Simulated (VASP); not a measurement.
# TePb (I4/mmm) in VASP: further runs, part 2 of 2

VASP 6.6.1. The steps go on from the part before.

### Step 5. Single point, LDA (in-plane strain +0.005, then relaxed in part)

Input file INCAR:

```
SYSTEM = TePb
PREC = Accurate ; ENCUT = 500
EDIFF = 1E-6 ; ISMEAR = 0
SIGMA = 0.01 ; LREAL = .False.
LASPH = .True. ; NELM = 120
ALGO = Normal ; ISIF = 2
LWAVE = .False. ; LCHARG = .False.
GGA = CA ; NBANDS = 17
GGA_COMPAT = .False.
```

Input file KPOINTS:

```
Automatic mesh
0
Gamma
  6 6 6
  0 0 0
```

Input file POSCAR:

```
TePb
1.0
    3.2068667260      3.2068667260      0.0000000000
   -3.2068667260      3.2068667260      0.0000000000
    0.0000000000      3.2068667260      3.1892345173
Te Pb
1 1
Direct
    0.5000000000      0.5000000000      0.0000000000
    0.0000000000      0.0000000000      0.0000000000
```

Potentials or basis: VASP PAW LDA potentials, release 64 (Te, Pb_d).

The run is started by

```console
$ cat potpaw_LDA.64/Te/POTCAR potpaw_LDA.64/Pb_d/POTCAR > POTCAR
$ mpirun -np 1 vasp_std > vasp.out
```

OUTCAR:

```text
SYSTEM = TePb
   PREC = Accurate
   ENCUT = 500
   EDIFF = 1E-6
   ISMEAR = 0
   LREAL = .False.
   LASPH = .True.
   NELM = 120
   ISIF = 2
   GGA = CA

 ion  position               nearest neighbor table
   1  0.500  0.500  0.000-   2 3.19   2 3.19   2 3.21   2 3.21   2 3.21   2 3.21
   2  0.000  0.000  0.000-   1 3.19   1 3.19   1 3.21   1 3.21   1 3.21   1 3.21

  LATTYP: Found a body centered tetragonal cell.
 ALAT       =     4.5351944166
 C/A-ratio  =     1.4064378390

  Lattice vectors:

 A1 = (   3.2068667260,   0.0000000000,  -3.1892345173)
 A2 = (  -3.2068667260,   0.0000000000,  -3.1892345173)
 A3 = (   0.0000000000,   3.2068667260,   3.1892345173)

Analysis of symmetry for initial positions (statically):
=====================================================================
 Subroutine PRICEL returns:
 Original cell was already a primitive cell.

 Routine SETGRP: Setting up the symmetry group for a
 body centered tetragonal supercell.

 Subroutine GETGRP returns: Found 16 space group operations
 (whereof 16 operations were pure point group operations)
 out of a pool of 16 trial point group operations.

The static configuration has the point symmetry D_4h.

Analysis of symmetry for dynamics (positions and initial velocities):
=====================================================================
 Subroutine PRICEL returns:
 Original cell was already a primitive cell.

 Routine SETGRP: Setting up the symmetry group for a
 body centered tetragonal supercell.

 Subroutine GETGRP returns: Found 16 space group operations
 (whereof 16 operations were pure point group operations)
 out of a pool of 16 trial point group operations.

The dynamic configuration has the point symmetry D_4h.

 Subroutine INISYM returns: Found 16 space group operations
 (whereof 16 operations are pure point group operations),
 and found     1 'primitive' translations

----------------------------------------------------------------------------------------

                                     Primitive cell

  volume of cell :      65.5961

  direct lattice vectors                    reciprocal lattice vectors
     3.206866726  3.206866726  0.000000000     0.155915429  0.155915429 -0.156777433
    -3.206866726  3.206866726  0.000000000    -0.155915429  0.155915429 -0.156777433
     0.000000000  3.206866726  3.189234517     0.000000000  0.000000000  0.313554865

  length of vectors
     4.535194417  4.535194417  4.522743747     0.270552038  0.270552038  0.313554865

  position of ions in fractional coordinates (direct lattice)
     0.500000000  0.500000000  0.000000000
     0.000000000  0.000000000  0.000000000

  ion indices of the primitive-cell ions
   primitive index   ion index
                 1           1
                 2           2

----------------------------------------------------------------------------------------

 KPOINTS: Automatic mesh

Automatic generation of k-mesh.
 Grid dimensions read from file:
 generate k-points for:    6    6    6

 Generating k-lattice:

  Cartesian coordinates                     Fractional coordinates (reciprocal lattice)
     0.025985905  0.025985905 -0.026129572     0.166666667  0.000000000  0.000000000
    -0.025985905  0.025985905 -0.026129572     0.000000000  0.166666667  0.000000000
     0.000000000  0.000000000  0.052259144     0.000000000  0.000000000  0.166666667

  Length of vectors
     0.045092006  0.045092006  0.052259144

  Shift w.r.t. Gamma in fractional coordinates (k-lattice)
     0.000000000  0.000000000  0.000000000

 Subroutine IBZKPT returns following result:
 ===========================================

 Found     30 irreducible k-points:

 Following reciprocal coordinates:
            Coordinates               Weight
  0.000000  0.000000  0.000000      1.000000
  0.166667  0.000000  0.000000      8.000000
  0.333333  0.000000 -0.000000      8.000000
  0.500000  0.000000 -0.000000      4.000000
  0.166667  0.166667  0.000000      8.000000
  0.333333  0.166667 -0.000000     16.000000
[... 16 lines left out ...]
 -0.333333 -0.333333  0.166667      4.000000
 -0.166667 -0.333333  0.166667     16.000000
 [... further k-points ...]
   k-points           NKPTS =     30   k-points in BZ     NKDIM =     30   number of bands    NBANDS=     17
   number of dos      NEDOS =    301   number of ions     NIONS =      2
   total plane-waves  NPLWV =  46656
   dimension x,y,z NGX =    36 NGY =   36 NGZ =   36
   dimension x,y,z NGXF=    72 NGYF=   72 NGZF=   72
   ions per type =               1   1
   NGX,Y,Z   is equivalent  to a cutoff of  13.20, 13.20, 13.23 a.u.
   NGXF,Y,Z  is equivalent  to a cutoff of  26.39, 26.39, 26.47 a.u.
 SYSTEM =  TePb
   PREC   = accura    normal or accurate (medium, high low for compatibility)
   ISTART =      0    job   : 0-new  1-cont  2-samecut
   ICHARG =      2    charge: 1-file 2-atom 10-const
   ISPIN  =      1    spin polarized calculation?
   LNONCOLLINEAR =      F non collinear calculations
   LSORBIT =      F    spin-orbit coupling
   LASPH  =      T    aspherical Exc in radial PAW
   ENCUT  =  500.0 eV  36.75 Ry    6.06 a.u.   8.27  8.27  8.25*2*pi/ulx,y,z
   NELM   =    120;   NELMIN=  2; NELMDL= -5     # of ELM steps
   EDIFF  = 0.1E-05   stopping-criterion for ELM
   LREAL  =      F    real-space projection
   EDIFFG = 0.1E-04   stopping-criterion for IOM
   NSW    =      0    number of steps for IOM
   IBRION =     -1    ionic relax: 0-MD 1-quasi-New 2-CG
   NFREE  =      0    steps in history (QN), initial steepest desc. (CG)
   ISIF   =      2    stress and relaxation
   ISYM   =      2    0-nonsym 1-usesym 2-fastsym
   POTIM  = 0.5000    time-step for ionic-motion
   TEBEG  =    0.0;   TEEND  =   0.0 temperature during run
   PSTRESS=    0.0 pullay stress
   NELECT =      20.0000    total number of electrons
   NUPDOWN=      -1.0000    fix difference up-down
   EMIN   =  10.00;   EMAX   =-10.00  energy-range for DOS
   EFERMI =   0.00;   METHOD = LEGACY
   ISMEAR =     0;   SIGMA  =   0.01  broadening in eV -4-tet -1-fermi 0-gaus
   EFERMI_NEDOS =   21; number of points for ismear=-14 and -15
   IALGO  =     38    algorithm
   IMIX   =      4    mixing-type and parameters
     AMIX     =   0.40;   BMIX     =  1.00
     AMIX_MAG =   1.60;   BMIX_MAG =  1.00
  volume/ion in A,a.u.               =      32.80       221.33
  Fermi-wavevector in a.u.,A,eV,Ry     =   1.101857  2.082209 16.518695  1.214090
  Thomas-Fermi vector in A             =   2.238291
   LORBIT       =      0    0 simple, 1 ext, 2 COOP (PROOUT), +10 PAW based schemes
   GGA     = CA    functional components
   LHFCALC =     F    Hartree Fock is set to
   AEXX    =    0.0000 exact exchange contribution
   IVDW    =     0    specifies the selected vdW correction
   LEPSILON=     F    determine dielectric tensor
   LRPA    =     F    only Hartree local field effects (RPA)
 non-spin polarized calculation
 Gauss-broadening in eV      SIGMA  =   0.01
  energy-cutoff  :      500.00
  volume of cell :       65.60
 maximum number of plane-waves:      1679
 NGX is ok and might be reduce to    36

 number of electron      20.0000000 magnetization

 Free energy of the ion-electron system (eV)
  ---------------------------------------------------
  ext. energy  EPLUGINS =         0.00000000
  ---------------------------------------------------
  free energy    TOTEN  =        -8.77468771 eV

  energy without entropy =       -8.77468771  energy(sigma->0) =       -8.77468771

 E-fermi :   5.8367     XC(G=0):  -9.6980

 val. band max:        5.7906562423   @ k =   0.5000   0.0000  -0.0000
 cond. band min:       6.3654287029   @ k =   0.5000   0.0000  -0.0000
 fundamental gap:      0.5747724606
 Fermi energy:         5.8366907856

 k-point     1 :       0.0000    0.0000    0.0000
  band No.  band energies     occupation
      1     -10.9376      2.00000
      2     -10.9360      2.00000
      3     -10.9214      2.00000
      4     -10.9203      2.00000
      5     -10.9203      2.00000
      6      -6.5066      2.00000
[... 9 lines left out ...]
     16      11.5233      0.00000
     17      12.9535      0.00000
[... 441 lines left out ...]
 k-point    24 :      -0.1667   -0.3333    0.1667
  band No.  band energies     occupation
      1     -10.9804      2.00000
      2     -10.9424      2.00000
      3     -10.9133      2.00000
      4     -10.9099      2.00000
      5     -10.8941      2.00000
      6      -4.6697      2.00000
[... 9 lines left out ...]
     16      16.0305      0.00000
     17      16.2250      0.00000

 [... further k-points ...]

------------------------ aborting loop because EDIFF is reached ----------------------------------------

  FORCE on cell =-STRESS in cart. coord.  units (eV):
  Direction    XX          YY          ZZ          XY          YZ          ZX
  --------------------------------------------------------------------------------------
  -------------------------------------------------------------------------------------
  Total       -0.2568715     -0.2568715      0.0331684      0.0000000      0.0000000     -0.0000000
  in kB       -6.2740541     -6.2740541      0.8101351      0.0000000      0.0000000     -0.0000000
  external PRESSURE =      -3.9126577 kB  Pullay stress =       0.0000000 kB

 VOLUME and BASIS-vectors are now :
 -----------------------------------------------------------------------------
  energy-cutoff  :      500.00
  volume of cell :       65.60
      direct lattice vectors                 reciprocal lattice vectors
     3.206866726  3.206866726  0.000000000     0.155915429  0.155915429 -0.156777433
    -3.206866726  3.206866726  0.000000000    -0.155915429  0.155915429 -0.156777433
     0.000000000  3.206866726  3.189234517     0.000000000  0.000000000  0.313554865

 POSITION                                       TOTAL-FORCE (eV/Angst)
 -----------------------------------------------------------------------------------
      0.00000      3.20687      0.00000        -0.000000      0.000000      0.000000
      0.00000      0.00000      0.00000         0.000000     -0.000000      0.000000
 -----------------------------------------------------------------------------------
    total drift:                                0.000000      0.000000     -0.000000

  FREE ENERGIE OF THE ION-ELECTRON SYSTEM (eV)
  ---------------------------------------------------
  free  energy   TOTEN  =        -8.7746877139 eV

  energy  without entropy=       -8.7746877139  energy(sigma->0) =       -8.77468771
```

Run time: 42 s. Hardware: 1 thread of AMD EPYC 7R43 (Zen 3), shared host; peak memory 0.16 GiB.

Results:

| Item | Value |
| --- | --- |
| Free energy | -8.7747 eV |
| Pressure | -0.4 GPa |
| Band gap on the k mesh | 0.57 eV |

Levels at points of the mesh, in eV from the valence-band top:
```
           k point  band 8  band 9  band 10  band 11  band 12  band 13
(0.00, 0.00, 0.00)   -1.50   -1.44    -1.44     3.97     3.97     4.10
(0.50, 0.00, 0.00)   -0.97   -0.95     0.00     0.57     1.12     1.14
(0.50, 0.50, 0.00)   -4.74   -3.00    -2.94     3.13     5.42     5.56
(0.00, 0.00, 0.50)   -4.76   -2.99    -2.99     3.11     5.47     5.47
```

Caveat: the cell differs from its parent crystal (in-plane strain +0.005, then relaxed in part); spin-orbit coupling is left out, which moves the levels of the heavy elements.

### Step 6. Single point, LDA (in-plane strain +0.005)

Input file INCAR:

```
ALGO     = Normal         # electronic algorithm
EDIFF    = 1E-6           # SCF threshold, eV
ENCUT    = 500            # plane-wave cutoff, eV
GGA_COMPAT= False        
ISIF     = 2              # what is computed and relaxed
ISMEAR   = 0              # smearing method
LASPH    = True           # aspherical terms in the spheres
LCHARG   = True           # write CHGCAR
LELF     = True           # ELF
LREAL    = False          # projectors in reciprocal space
LVHAR    = True         
LWAVE    = False          # write WAVECAR
NBANDS   = 17             # bands
NELM     = 120            # most SCF steps
PREC     = Accurate       # precision mode
SIGMA    = 0.01           # smearing width, eV
```

Input file KPOINTS:

```
k-points
0
Gamma
  6 6 6
```

POSCAR, as its differences from that of step 5:

```diff
@@ -4,3 +4,3 @@
    -3.2068667260      3.2068667260      0.0000000000
-    0.0000000000      3.2068667260      3.1892345173
+    0.0000000000      3.2068667260      3.1813394286
 Te Pb
```

Potentials or basis: VASP PAW LDA potentials, release 64 (Te, Pb_d).

The run is started by

```console
$ cat potpaw_LDA.64/Te/POTCAR potpaw_LDA.64/Pb_d/POTCAR > POTCAR
$ mpirun -np 1 vasp_std > vasp.out
```

OUTCAR:

```text
EDIFF = 1E-6
   ENCUT = 500
   ISIF = 2
   ISMEAR = 0
   LASPH = True
   LREAL = False
   NELM = 120
   PREC = Accurate

 ion  position               nearest neighbor table
   1  0.500  0.500  0.000-   2 3.18   2 3.18   2 3.21   2 3.21   2 3.21   2 3.21
   2  0.000  0.000  0.000-   1 3.18   1 3.18   1 3.21   1 3.21   1 3.21   1 3.21

  LATTYP: Found a body centered tetragonal cell.
 ALAT       =     4.5351944166
 C/A-ratio  =     1.4029561409

  Lattice vectors:

 A1 = (   3.2068667260,   0.0000000000,  -3.1813394286)
 A2 = (  -3.2068667260,   0.0000000000,  -3.1813394286)
 A3 = (   0.0000000000,   3.2068667260,   3.1813394286)

Analysis of symmetry for initial positions (statically):
=====================================================================
 Subroutine PRICEL returns:
 Original cell was already a primitive cell.

 Routine SETGRP: Setting up the symmetry group for a
 body centered tetragonal supercell.

 Subroutine GETGRP returns: Found 16 space group operations
 (whereof 16 operations were pure point group operations)
 out of a pool of 16 trial point group operations.

The static configuration has the point symmetry D_4h.

Analysis of symmetry for dynamics (positions and initial velocities):
[... 161 lines left out ...]

 val. band max:        5.8258587504   @ k =   0.5000   0.0000   0.0000
 cond. band min:       6.3932151188   @ k =   0.5000   0.0000   0.0000
 fundamental gap:      0.5673563683
 Fermi energy:         5.8787596573

 k-point     1 :       0.0000    0.0000    0.0000
  band No.  band energies     occupation
      1     -10.9095      2.00000
      2     -10.9073      2.00000
      3     -10.8930      2.00000
      4     -10.8914      2.00000
      5     -10.8914      2.00000
      6      -6.4948      2.00000
[... 457 lines left out ...]
      4     -10.8810      2.00000
      5     -10.8648      2.00000
      6      -4.6473      2.00000
[... 9 lines left out ...]
     16      16.0652      0.00000
     17      16.2744      0.00000

 [... further k-points ...]

------------------------ aborting loop because EDIFF is reached ----------------------------------------

  FORCE on cell =-STRESS in cart. coord.  units (eV):
  Direction    XX          YY          ZZ          XY          YZ          ZX
  --------------------------------------------------------------------------------------
  -------------------------------------------------------------------------------------
  Total       -0.2515839     -0.2515839      0.1745488      0.0000000      0.0000000      0.0000000
  in kB       -6.1601543     -6.1601543      4.2739123      0.0000000      0.0000000      0.0000000
  external PRESSURE =      -2.6821321 kB  Pullay stress =       0.0000000 kB

 VOLUME and BASIS-vectors are now :
 -----------------------------------------------------------------------------
  energy-cutoff  :      500.00
  volume of cell :       65.43
      direct lattice vectors                 reciprocal lattice vectors
     3.206866726  3.206866726  0.000000000     0.155915429  0.155915429 -0.157166505
    -3.206866726  3.206866726  0.000000000    -0.155915429  0.155915429 -0.157166505
     0.000000000  3.206866726  3.181339429     0.000000000  0.000000000  0.314333010

 POSITION                                       TOTAL-FORCE (eV/Angst)
 -----------------------------------------------------------------------------------
      0.00000      3.20687      0.00000         0.000000      0.000000      0.000000
      0.00000      0.00000      0.00000         0.000000     -0.000000      0.000000
 -----------------------------------------------------------------------------------
    total drift:                                0.000000      0.000000     -0.000000

  FREE ENERGIE OF THE ION-ELECTRON SYSTEM (eV)
  ---------------------------------------------------
  free  energy   TOTEN  =        -8.7743795213 eV

  energy  without entropy=       -8.7743795213  energy(sigma->0) =       -8.77437952
```

Run time: 47 s. Hardware: 1 thread of AMD EPYC 7R43 (Zen 3), shared host; peak memory 0.15 GiB.

Results:

| Property | Result |
| --- | --- |
| Free energy | -8.7744 eV |
| Pressure | -0.3 GPa |
| Band gap on the k mesh | 0.57 eV |

Caveat: the cell differs from its parent crystal (in-plane strain +0.005); spin-orbit coupling is left out, which moves the levels of the heavy elements.

### Step 7. Overview

| cell | gap on the mesh (eV) | pressure (GPa) |
| --- | --- | --- |
| a = 4.490, b = 4.490, c = 4.502 Å, angles 60.1, 60.1, 90.0°, 2 atoms | 0.53 | 0.6 |
| a = 4.490, b = 4.490, c = 4.508 Å, angles 60.1, 60.1, 90.0°, 2 atoms | 0.54 | 0.4 |
| a = 4.535, b = 4.535, c = 4.523 Å, angles 59.9, 59.9, 90.0°, 2 atoms | 0.57 | -0.4 |
| a = 4.535, b = 4.535, c = 4.517 Å, angles 59.9, 59.9, 90.0°, 2 atoms | 0.57 | -0.3 |

Alike in all rows: task single point; level LDA; potentials or basis VASP PAW LDA potentials, release 64 (Te, Pb_d); no spin polarisation; k mesh 6 × 6 × 6; cutoff (eV) 500; smearing gaussian 0.01 eV.

Caveats: spin-orbit coupling is left out, which moves the levels of the heavy elements.

Total energies depend on the potentials used, so only differences within one code and one set of settings carry meaning.
